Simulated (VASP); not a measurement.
# ZnS (P6_3/mmc) in VASP: settings compared, part 2 of 2

VASP 6.6.1.

## 3. Single point, PBEsol

This run uses another cell than the first one, of 19.15 Å³/atom.

INCAR

```
ALGO = Normal
EDIFF = 1E-6
ENCUT = 520
GGA = PS
ISIF = 2
ISMEAR = -1
LASPH = T
LCHARG = T
LELF = T
LREAL = F
LVHAR = T
LWAVE = F
NBANDS = 26
NELM = 80
PREC = Accurate
SIGMA = 0.02
```

KPOINTS

```
k-points
0
Gamma
  6 6 4
```

POSCAR

```
ZnS
1.0
    3.9461766579      0.0000000000      0.0000000000
   -1.9730883290      3.4174892335      0.0000000000
    0.0000000000      0.0000000000      5.6785156113
Zn S
2 2
Direct
    0.3333333333      0.6666666667      0.2500000000
    0.6666666667      0.3333333333      0.7500000000
    0.6666666667      0.3333333333      0.2500000000
    0.3333333333      0.6666666667      0.7500000000
```

Potentials or basis: VASP PAW PBE potentials, release 64 (Zn, S).

Started as:

```console
$ cat potpaw_PBE.64/Zn/POTCAR potpaw_PBE.64/S/POTCAR > POTCAR
$ mpirun -np 1 vasp_std > vasp.out
```

OUTCAR:

```text
EDIFF = 1E-6
   ENCUT = 520
   GGA = PS
   ISIF = 2
   ISMEAR = -1
   LASPH = T
   LREAL = F
   NELM = 80
   PREC = Accurate

 ion  position               nearest neighbor table
   1  0.333  0.667  0.250-   3 2.28   3 2.28   3 2.28   4 2.84   4 2.84
   2  0.667  0.333  0.750-   4 2.28   4 2.28   4 2.28   3 2.84   3 2.84
   3  0.667  0.333  0.250-   1 2.28   1 2.28   1 2.28   2 2.84   2 2.84
   4  0.333  0.667  0.750-   2 2.28   2 2.28   2 2.28   1 2.84   1 2.84

  LATTYP: Found a hexagonal cell.
 ALAT       =     3.9461766579
 C/A-ratio  =     1.4389917390

  Lattice vectors:

 A1 = (   3.9461766579,   0.0000000000,   0.0000000000)
 A2 = (  -1.9730883290,   3.4174892335,   0.0000000000)
 A3 = (   0.0000000000,   0.0000000000,   5.6785156113)

Analysis of symmetry for initial positions (statically):
=====================================================================
 Subroutine PRICEL returns:
 Original cell was already a primitive cell.

 Routine SETGRP: Setting up the symmetry group for a
 hexagonal supercell.

 Subroutine GETGRP returns: Found 24 space group operations
 (whereof 12 operations were pure point group operations)
 out of a pool of 24 trial point group operations.

The static configuration has the point symmetry D_3d.
 The point group associated with its full space group is D_6h.

Analysis of symmetry for dynamics (positions and initial velocities):
=====================================================================
 Subroutine PRICEL returns:
 Original cell was already a primitive cell.

 Routine SETGRP: Setting up the symmetry group for a
 hexagonal supercell.

 Subroutine GETGRP returns: Found 24 space group operations
 (whereof 12 operations were pure point group operations)
 out of a pool of 24 trial point group operations.

[... 115 lines left out ...]
   EFERMI =   0.00;   METHOD = LEGACY
   ISMEAR =    -1;   SIGMA  =   0.02  broadening in eV -4-tet -1-fermi 0-gaus
   EFERMI_NEDOS =   21; number of points for ismear=-14 and -15
   IALGO  =     38    algorithm
   IMIX   =      4    mixing-type and parameters
     AMIX     =   0.40;   BMIX     =  1.00
     AMIX_MAG =   1.60;   BMIX_MAG =  1.00
  volume/ion in A,a.u.               =      19.15       129.20
  Fermi-wavevector in a.u.,A,eV,Ry     =   1.272925  2.405480 22.046039  1.620338
  Thomas-Fermi vector in A             =   2.405777
   LORBIT       =      0    0 simple, 1 ext, 2 COOP (PROOUT), +10 PAW based schemes
   GGA     = PS    functional components
   LHFCALC =     F    Hartree Fock is set to
   AEXX    =    0.0000 exact exchange contribution
   IVDW    =     0    specifies the selected vdW correction
   LEPSILON=     F    determine dielectric tensor
   LRPA    =     F    only Hartree local field effects (RPA)
 non-spin polarized calculation
  energy-cutoff  :      520.00
  volume of cell :       76.58
 maximum number of plane-waves:      2091
 NGX is ok and might be reduce to    30

 number of electron      35.9999972 magnetization

 Free energy of the ion-electron system (eV)
  ---------------------------------------------------
  ext. energy  EPLUGINS =         0.00000000
  ---------------------------------------------------
  free energy    TOTEN  =       -14.48252697 eV

  energy without entropy =      -14.48252697  energy(sigma->0) =      -14.48252697

 E-fermi :   2.9321     XC(G=0): -10.0005

 val. band max:        2.4838032309   @ k =   0.0000   0.0000   0.0000
 cond. band min:       3.6211113548   @ k =   0.0000   0.0000   0.0000
 fundamental gap:      1.1373081240
 Fermi energy:         2.9321298142

 k-point     1 :       0.0000    0.0000    0.0000
  band No.  band energies     occupation
      1     -11.0064      2.00000
      2      -9.7742      2.00000
      3      -4.3622      2.00000
      4      -4.3622      2.00000
      5      -4.3225      2.00000
      6      -4.3225      2.00000
[... 598 lines left out ...]
     25      11.1186      0.00000
     26      11.1186      0.00000

------------------------ aborting loop because EDIFF is reached ----------------------------------------

  FORCE on cell =-STRESS in cart. coord.  units (eV):
  Direction    XX          YY          ZZ          XY          YZ          ZX
  --------------------------------------------------------------------------------------
  -------------------------------------------------------------------------------------
  Total        0.1256205      0.1256205      0.0423646     -0.0000000     -0.0000000      0.0000000
  in kB        2.6281642      2.6281642      0.8863287     -0.0000000     -0.0000000      0.0000000
  external PRESSURE =       2.0475524 kB  Pullay stress =       0.0000000 kB

 VOLUME and BASIS-vectors are now :
 -----------------------------------------------------------------------------
  energy-cutoff  :      520.00
  volume of cell :       76.58
      direct lattice vectors                 reciprocal lattice vectors
     3.946176658  0.000000000  0.000000000     0.253409841  0.146306240  0.000000000
    -1.973088329  3.417489234  0.000000000     0.000000000  0.292612480  0.000000000
     0.000000000  0.000000000  5.678515611     0.000000000  0.000000000  0.176102360

 POSITION                                       TOTAL-FORCE (eV/Angst)
 -----------------------------------------------------------------------------------
     -0.00000      2.27833      1.41963         0.000000     -0.000000     -0.000000
      1.97309      1.13916      4.25889        -0.000000      0.000000     -0.000000
      1.97309      1.13916      1.41963         0.000000      0.000000      0.000000
     -0.00000      2.27833      4.25889        -0.000000      0.000000      0.000000
 -----------------------------------------------------------------------------------
    total drift:                               -0.000000     -0.000000     -0.000000

  FREE ENERGIE OF THE ION-ELECTRON SYSTEM (eV)
  ---------------------------------------------------
  free  energy   TOTEN  =       -14.4825269702 eV

  energy  without entropy=      -14.4825269702  energy(sigma->0) =      -14.48252697
```

OSZICAR:

```text
N       E                     dE             d eps       ncg     rms          rms(c)
DAV:   1     0.244832563403E+03    0.24483E+03   -0.17142E+04  1092   0.169E+03
DAV:   2     0.887144703474E+01   -0.23596E+03   -0.22562E+03  1132   0.350E+02
DAV:   3    -0.148560146903E+02   -0.23727E+02   -0.23422E+02  1316   0.110E+02
DAV:   4    -0.154168617339E+02   -0.56085E+00   -0.55971E+00  1270   0.171E+01
DAV:   5    -0.154253979734E+02   -0.85362E-02   -0.85342E-02  1326   0.207E+00    0.995E+00
DAV:   6    -0.145014447294E+02    0.92395E+00   -0.20212E+00  1462   0.412E+01    0.776E+00
DAV:   7    -0.144921422659E+02    0.93025E-02   -0.12987E+00  1158   0.687E+00    0.347E+00
DAV:   8    -0.144827217278E+02    0.94205E-02   -0.36644E-02  1416   0.217E+00    0.955E-01
DAV:   9    -0.144822517610E+02    0.46997E-03   -0.91555E-03  1466   0.164E+00    0.215E-01
DAV:  10    -0.144823795848E+02   -0.12782E-03   -0.79580E-04  1308   0.327E-01    0.113E-01
DAV:  11    -0.144825271492E+02   -0.14756E-03   -0.23672E-04  1150   0.115E-01    0.538E-02
DAV:  12    -0.144825238754E+02    0.32738E-05   -0.22152E-05  1302   0.957E-02    0.108E-02
DAV:  13    -0.144825272493E+02   -0.33739E-05   -0.79493E-06  1154   0.211E-02    0.505E-03
DAV:  14    -0.144825269702E+02    0.27909E-06   -0.66414E-07   808   0.657E-03
   1 F= -.14482527E+02 E0= -.14482527E+02  d E =-.119765E-11
```

stdout:

```text
POSCAR found type information on POSCAR ZnS
 POSCAR found :  2 types and       4 ions
 scaLAPACK will be used
 -----------------------------------------------------------------------------
|                                                                             |
|                                                                             |
|     You enforced a specific xc type in the INCAR file but a different       |
|     I HOPE YOU KNOW WHAT YOU ARE DOING!                                     |
|                                                                             |
 -----------------------------------------------------------------------------

 LDA part: xc-table for (Slater+PW92), standard interpolation
 POSCAR, INCAR and KPOINTS ok, starting setup
 FFT: planning ... GRIDC
 FFT: planning ... GRID_SOFT
 FFT: planning ... GRID
 WAVECAR not read
 entering main loop
```

It took 18 s on 1 thread of Intel Xeon 6975P-C (Granite Rapids), shared host; peak memory 0.19 GiB.

What came out:

```
Free energy            : -14.4825 eV
Pressure               : 0.2 GPa
Band gap on the k mesh : 1.14 eV
```

Caveat: the PAW data sets were made with another functional, which shifts forces and pressure a little.

## 4. Single point, r2SCAN

This run uses another cell than the first one, of 19.83 Å³/atom.

POSCAR

```
ZnS
1.0
    3.9463727994      0.0000000000      0.0000000000
   -1.9731863997      3.4176590971      0.0000000000
    0.0000000000      0.0000000000      5.8800537344
Zn S
2 2
Direct
    0.3333333333      0.6666666667      0.2500000000
    0.6666666667      0.3333333333      0.7500000000
    0.6666666667      0.3333333333      0.2500000000
    0.3333333333      0.6666666667      0.7500000000
```

INCAR.step1

```
PREC = Accurate ; ENCUT = 520
ISMEAR = -1 ; SIGMA = 0.02
LREAL = F ; LASPH = T
NELM = 100 ; NBANDS = 26
GGA = PE ; ALGO = Normal
EDIFF = 1E-4 ; LWAVE = T
LCHARG = F
```

INCAR.step2

```
PREC = Accurate ; ENCUT = 520
EDIFF = 1E-7 ; ISMEAR = -1
SIGMA = 0.02 ; LREAL = F
LASPH = T ; NELM = 100
ALGO = Normal ; ISIF = 2
LWAVE = F ; LCHARG = F
METAGGA = R2SCAN ; LMIXTAU = T
NBANDS = 26 ; ISTART = 1
```

KPOINTS

```
Automatic mesh
0
Gamma
  6 6 4
```

Started as:

```console
$ cat potpaw_PBE.64/Zn/POTCAR potpaw_PBE.64/S/POTCAR > POTCAR
$ cp INCAR.step1 INCAR
$ mpirun -np 1 vasp_std > vasp.out
$ cp INCAR.step2 INCAR
$ mpirun -np 1 vasp_std > vasp.out
```

Run time: 84 s. Hardware: 1 thread of Intel Xeon 6975P-C (Granite Rapids), shared host; peak memory 0.22 GiB.

It converged, with:

```yaml
Free_energy: -37.0190 eV
Pressure: 0.0 GPa
Band_gap_on_the_k_mesh: 1.95 eV
```

Levels at points of the mesh, in eV from the valence-band top:
```csv
k point,band 14,band 15,band 16,band 17,band 18,band 19,band 20,band 21,band 22,band 23
"(0.00, 0.00, 0.00)",-1.21,-1.21,-0.43,-0.43,0.00,1.95,2.57,6.16,6.16,7.46
"(0.50, 0.00, 0.00)",-4.48,-2.80,-2.59,-1.68,-1.16,2.95,4.60,5.88,8.54,8.71
"(0.00, 0.00, 0.50)",-2.32,-0.82,-0.82,-0.82,-0.82,3.20,3.20,6.49,6.49,6.49
"(0.50, 0.00, 0.50)",-5.09,-2.27,-2.27,-0.77,-0.77,4.03,4.03,4.96,4.96,9.68
```

Caveat: the PAW data sets were made with another functional, which shifts forces and pressure a little. A k mesh can miss the band edges.

## 5. Single point, PBE

This run uses another cell than the first one, of 19.83 Å³/atom.

INCAR

```
  PREC = Accurate
  ENCUT = 520
  EDIFF = 1E-6
  ISMEAR = -1
  SIGMA = 0.02
  LREAL = F
  LASPH = T
  NELM = 60
  ALGO = Normal
  ISIF = 2
  LWAVE = F
  LCHARG = F
  GGA = PE
  NBANDS = 26
```

KPOINTS

```
Automatic mesh
0
Gamma
  12 12 4
```

POSCAR is that of step 4.

Potentials or basis: VASP PAW PBE potentials, release 64 (Zn, S).

Started as:

```console
$ cat potpaw_PBE.64/Zn/POTCAR potpaw_PBE.64/S/POTCAR > POTCAR
$ mpirun -np 1 vasp_std > vasp.out
```

OUTCAR:

```text
PREC = Accurate
   ENCUT = 520
   EDIFF = 1E-6
   ISMEAR = -1
   LREAL = F
   LASPH = T
   NELM = 60
   ISIF = 2
   GGA = PE

 ion  position               nearest neighbor table
   1  0.333  0.667  0.250-   3 2.28   3 2.28   3 2.28
   2  0.667  0.333  0.750-   4 2.28   4 2.28   4 2.28
   3  0.667  0.333  0.250-   1 2.28   1 2.28   1 2.28
   4  0.333  0.667  0.750-   2 2.28   2 2.28   2 2.28

  LATTYP: Found a hexagonal cell.
 ALAT       =     3.9463727994
 C/A-ratio  =     1.4899894240

[... 893 lines left out ...]
  FORCE on cell =-STRESS in cart. coord.  units (eV):
  Direction    XX          YY          ZZ          XY          YZ          ZX
  --------------------------------------------------------------------------------------
  -------------------------------------------------------------------------------------
  Total        1.3229535      1.3229535      0.6688201      0.0000000      0.0000000      0.0000000
  in kB       26.7268025     26.7268025     13.5117550      0.0000000      0.0000000      0.0000000
  external PRESSURE =      22.3217867 kB  Pullay stress =       0.0000000 kB

 VOLUME and BASIS-vectors are now :
 -----------------------------------------------------------------------------
  energy-cutoff  :      520.00
  volume of cell :       79.31
      direct lattice vectors                 reciprocal lattice vectors
     3.946372799  0.000000000  0.000000000     0.253397246  0.146298968  0.000000000
    -1.973186400  3.417659097  0.000000000     0.000000000  0.292597937  0.000000000
     0.000000000  0.000000000  5.880053734     0.000000000  0.000000000  0.170066473

 POSITION                                       TOTAL-FORCE (eV/Angst)
 -----------------------------------------------------------------------------------
     -0.00000      2.27844      1.47001        -0.000000      0.000000      0.000000
      1.97319      1.13922      4.41004         0.000000     -0.000000      0.000000
      1.97319      1.13922      1.47001        -0.000000      0.000000      0.000000
     -0.00000      2.27844      4.41004         0.000000     -0.000000      0.000000
 -----------------------------------------------------------------------------------
    total drift:                                0.000000     -0.000000      0.000000

  FREE ENERGIE OF THE ION-ELECTRON SYSTEM (eV)
  ---------------------------------------------------
  free  energy   TOTEN  =       -13.0149700957 eV

  energy  without entropy=      -13.0149700957  energy(sigma->0) =      -13.01497010
```

OSZICAR:

```text
N       E                     dE             d eps       ncg     rms          rms(c)
DAV:   1     0.246342623519E+03    0.24634E+03   -0.17139E+04  2964   0.166E+03
DAV:   2     0.117931378618E+02   -0.23455E+03   -0.22419E+03  3038   0.349E+02
DAV:   3    -0.133837875301E+02   -0.25177E+02   -0.24890E+02  3618   0.113E+02
DAV:   4    -0.140163824743E+02   -0.63259E+00   -0.63130E+00  3398   0.178E+01
DAV:   5    -0.140259283785E+02   -0.95459E-02   -0.95435E-02  3548   0.218E+00    0.985E+00
DAV:   6    -0.130332825077E+02    0.99265E+00   -0.19158E+00  4290   0.383E+01    0.772E+00
DAV:   7    -0.130199408513E+02    0.13342E-01   -0.13526E+00  3186   0.678E+00    0.364E+00
DAV:   8    -0.130140221164E+02    0.59187E-02   -0.45521E-02  3708   0.235E+00    0.103E+00
DAV:   9    -0.130145247749E+02   -0.50266E-03   -0.88423E-03  3916   0.159E+00    0.226E-01
DAV:  10    -0.130147206762E+02   -0.19590E-03   -0.96247E-04  3428   0.376E-01    0.102E-01
DAV:  11    -0.130149667895E+02   -0.24611E-03   -0.39967E-04  3102   0.130E-01    0.653E-02
DAV:  12    -0.130149654255E+02    0.13641E-05   -0.12576E-05  3498   0.290E-02    0.138E-02
DAV:  13    -0.130149701228E+02   -0.46974E-05   -0.76927E-06  3036   0.143E-02    0.488E-03
DAV:  14    -0.130149700957E+02    0.27140E-07   -0.18671E-07  2474   0.936E-03
   1 F= -.13014970E+02 E0= -.13014970E+02  d E =-.534470E-11
```

stdout:

```text
POSCAR found type information on POSCAR ZnS
 POSCAR found :  2 types and       4 ions
 scaLAPACK will be used
 LDA part: xc-table for (Slater+PW92), standard interpolation
 POSCAR, INCAR and KPOINTS ok, starting setup
 FFT: planning ... GRIDC
 FFT: planning ... GRID_SOFT
 FFT: planning ... GRID
 WAVECAR not read
 entering main loop
```

Wall time 46 s (1 thread of Intel Xeon 6975P-C (Granite Rapids), shared host); peak memory 0.25 GiB.

Results:

```
Free energy            : -13.0150 eV
Pressure               : 2.2 GPa
Band gap on the k mesh : 1.44 eV
```

## 6. Single point, LDA

This run uses another cell than the first one, of 19.83 Å³/atom.

INCAR

```
PREC     = Accurate       # precision mode
ENCUT    = 520            # plane-wave cutoff, eV
EDIFF    = 1E-6           # SCF threshold, eV
ISMEAR   = 0              # smearing method
SIGMA    = 0.01           # smearing width, eV
LREAL    = False          # projectors in reciprocal space
LASPH    = True           # aspherical terms in the spheres
NELM     = 60             # most SCF steps
ALGO     = Normal         # electronic algorithm
ISIF     = 2              # what is computed and relaxed
LWAVE    = False          # write WAVECAR
LCHARG   = False          # write CHGCAR
GGA      = CA             # functional
NBANDS   = 26             # bands
```

KPOINTS

```
regular mesh
0
Gamma
  12 12 4
```

POSCAR is that of step 5.

Potentials or basis: VASP PAW LDA potentials, release 64 (Zn, S).

Started as:

```console
$ cat potpaw_LDA.64/Zn/POTCAR potpaw_LDA.64/S/POTCAR > POTCAR
$ mpirun -np 1 vasp_std > vasp.out
```

Wall time 41 s (1 thread of Intel Xeon 6975P-C (Granite Rapids), shared host); peak memory 0.23 GiB.

The run converged. Its results:

```
Free energy            : -15.6237 eV
Pressure               : -3.8 GPa
Band gap on the k mesh : 1.21 eV
```

Stress tensor (GPa, compression positive):
```
-4.13  0.00  0.00
 0.00 -4.13  0.00
 0.00  0.00 -3.10
```

Levels at points of the mesh, in eV from the valence-band top:
| k point | band 14 | band 15 | band 16 | band 17 | band 18 | band 19 | band 20 | band 21 | band 22 | band 23 |
| --- | --- | --- | --- | --- | --- | --- | --- | --- | --- | --- |
| (0.00, 0.00, 0.00) | -1.27 | -1.27 | -0.48 | -0.48 | 0.00 | 1.21 | 1.72 | 5.51 | 5.51 | 6.79 |
| (0.50, 0.00, 0.00) | -4.58 | -2.81 | -2.63 | -1.70 | -1.20 | 2.34 | 3.88 | 5.27 | 7.71 | 8.04 |
| (0.00, 0.00, 0.50) | -2.40 | -0.88 | -0.88 | -0.88 | -0.88 | 2.45 | 2.45 | 5.84 | 5.84 | 5.84 |
| (0.50, 0.00, 0.50) | -5.19 | -2.29 | -2.29 | -0.79 | -0.79 | 3.39 | 3.39 | 4.24 | 4.24 | 8.76 |

Caveat: the cell stands under tension. A k mesh can miss the band edges.

## 7. The runs side by side

```csv
level,potentials or basis,cell,k mesh,smearing,gap on the mesh (eV),pressure (GPa)
LDA,"VASP PAW LDA potentials, release 64 (Zn, S)","a = 3.906, b = 3.906, c = 5.597 Å, angles 90.0, 90.0, 120.0°, 4 atoms",6 × 6 × 4,fermi-dirac 0.02 eV,1.07,0.3
PBEsol,"VASP PAW PBE potentials, release 64 (Zn, S)","a = 3.946, b = 3.946, c = 5.679 Å, angles 90.0, 90.0, 120.0°, 4 atoms",6 × 6 × 4,fermi-dirac 0.02 eV,1.14,0.2
r2SCAN,"VASP PAW PBE potentials, release 64 (Zn, S)","a = 3.946, b = 3.946, c = 5.880 Å, angles 90.0, 90.0, 120.0°, 4 atoms",6 × 6 × 4,fermi-dirac 0.02 eV,1.95,0.0
PBE,"VASP PAW PBE potentials, release 64 (Zn, S)","a = 3.946, b = 3.946, c = 5.880 Å, angles 90.0, 90.0, 120.0°, 4 atoms",12 × 12 × 4,fermi-dirac 0.02 eV,1.44,2.2
LDA,"VASP PAW LDA potentials, release 64 (Zn, S)","a = 3.946, b = 3.946, c = 5.880 Å, angles 90.0, 90.0, 120.0°, 4 atoms",12 × 12 × 4,gaussian 0.01 eV,1.21,-3.8
```

Alike in all rows: task single point; no spin polarisation; cutoff (eV) 520.

Caveats: the PAW data sets were made with another functional, which shifts forces and pressure a little (at least some runs); the cell stands under tension (at least some runs).

Absolute energies hang on the potentials; compare differences alone.
